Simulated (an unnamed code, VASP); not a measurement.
# SiO2 in VASP and in the unnamed code

The input INCAR:

```
ALGO = Normal
EDIFF = 1E-6
ENCUT = 600
GGA = PE
GGA_COMPAT = False
ISIF = 2
ISMEAR = -1
LASPH = True
LCHARG = False
LREAL = False
LWAVE = False
NBANDS = 25
NELM = 120
PREC = Accurate
SIGMA = 0.05
```

KPOINTS

```
k-points
0
Gamma
  13 13 13
```

Contents of POSCAR:

```
SiO2
1.0
   -2.4772904627      2.4772904627      3.6556712422
    2.4772904627     -2.4772904627      3.6556712422
    2.4772904627      2.4772904627     -3.6556712422
Si O
2 4
Direct
    0.7500000000      0.2500000000      0.5000000000
    0.0000000000      0.0000000000      0.0000000000
    0.8750000000      0.0282138700      0.6532138700
    0.7782138700      0.1250000000      0.1532138700
    0.9717861300      0.6250000000      0.8467861300
    0.3750000000      0.2217861300      0.3467861300
```

Contents of input.yaml:

```yaml
crystal:
  lattice:
    - [-2.4772904627, 2.4772904627, 3.6556712422]
    - [2.4772904627, -2.4772904627, 3.6556712422]
    - [2.4772904627, 2.4772904627, -3.6556712422]
  atoms:
    - { symbol: Si, position: [0.75, 0.25, 0.5] }
    - { symbol: Si, position: [0.0, 0.0, 0.0] }
    - { symbol: O, position: [0.875, 0.02821387, 0.65321387] }
    - { symbol: O, position: [0.77821387, 0.125, 0.15321387] }
    - { symbol: O, position: [0.97178613, 0.625, 0.84678613] }
    - { symbol: O, position: [0.375, 0.22178613, 0.34678613] }
hamiltonian:
  xc: pbe
  pseudopotentials: { kind: paw }
kpoints:
  mp_grid: { grid: [13, 13, 13] }
scf:
  occupations: { method: fermi_dirac, width: 0.05 }
output:
  forces: true
  stress: true
  eigenvalues: true
```

Alike in both runs: task single point; functional PBE; k mesh 13 × 13 × 13; occupations fermi-dirac, width 0.05 eV; no spin polarisation.

```csv
,VASP,unnamed code
version,VASP 6.6.1,unnamed code
potentials or method,"VASP PAW PBE potentials, release 64 (Si, O)",unnamed-code PAW
plane-wave cutoff (eV),600,420
valence electrons in the cell,32,32
```

```tsv
	VASP	unnamed code	unnamed code less VASP
gap on the k mesh at the Fermi level (eV)	5.93	5.92	-0.001
least direct gap on the mesh (eV)	5.93	5.92	-0.001
pressure (GPa)	4.3	4.4	+0.11
traceless stress, the component that is largest in VASP (GPa)	-0.06	-0.09	-0.034
rms of the force components (eV/Å)	0.125	0.128	+0.0029
```

Atom by atom the forces differ by 0.003 eV/Å (rms over components).

Noted on the unnamed code's run: odd divisions of the mesh miss points on the zone boundary, where band edges often lie, so the gap on the mesh can be too wide.

How long it took:

|  | VASP | unnamed code |
| --- | --- | --- |
| wall time | not given | 16 s |
| run on | 1 core | 2 threads |
| processor | virtual AMD Turin | Arm Neoverse V2 |
| launch command | `mpirun -np 1 vasp_std > vasp.out` | `dft run input.yaml --threads 2 --pin off --max-ram 5632MiB --backend cpu --events-out ev --progress --plain --runs-dir out` |

Each run was timed once on a shared host, so it is rough. A time includes anything else that the run computed. The unnamed code was a development build. These times show the scale of the cost.
